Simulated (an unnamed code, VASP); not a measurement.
NbAs in VASP and in the unnamed code

```
Nb As
1.0
    -1.69313    1.69313    5.76629
     1.69313   -1.69313    5.76629
     1.69313    1.69313   -5.76629
Nb As
2 2
Direct
  0.99904 0.99904 0.00000
  0.74904 0.24904 0.50000
  0.41696 0.41696 0.00000
  0.16696 0.66696 0.50000
```

Alike in both runs: functional r2SCAN; k mesh 11 × 11 × 11; occupations fermi-dirac, width 0.1 eV; no spin polarisation.

The unnamed code relaxed the structure, and its values are those at the end. VASP's run is a single point on that final structure, the one shown.

```csv
,VASP,unnamed code
version,VASP 6.6.1,unnamed code
potentials or method,"VASP PAW PBE potentials, release 64 (Nb_sv, As)",PAW plane waves
plane-wave cutoff (eV),520,500
valence electrons in the cell,36,56
```

```csv
,VASP,unnamed code,unnamed code less VASP
pressure (GPa),12.2,12.2,-0.04
```

VASP's potentials were made for PBE, not for r2SCAN. VASP's potentials hold 36 valence electrons a cell and the unnamed code's 56, so a difference there can come from the potentials and not from the codes. The unnamed code's warnings: stress scf threshold loose.

Cost of the runs:

|  | VASP | unnamed code |
| --- | --- | --- |
| wall time | not given | 94 s |
| run on | 1 core | 2 threads |
| processor | Intel Xeon 8259CL | Intel Xeon Platinum 8488C (Sapphire Rapids) |
| launch command | `mpirun -np 1 vasp_std > vasp.out` | `dft run input.yaml --threads 2 --pin off --max-ram 5632MiB --backend cpu --events-out ev --progress --plain --runs-dir out` |

Each time is that of a single run on a host shared with other jobs, which can slow it. The unnamed code's time covers its whole relaxation, of 3 steps. The unnamed code was a development build. These times show the scale of the cost.
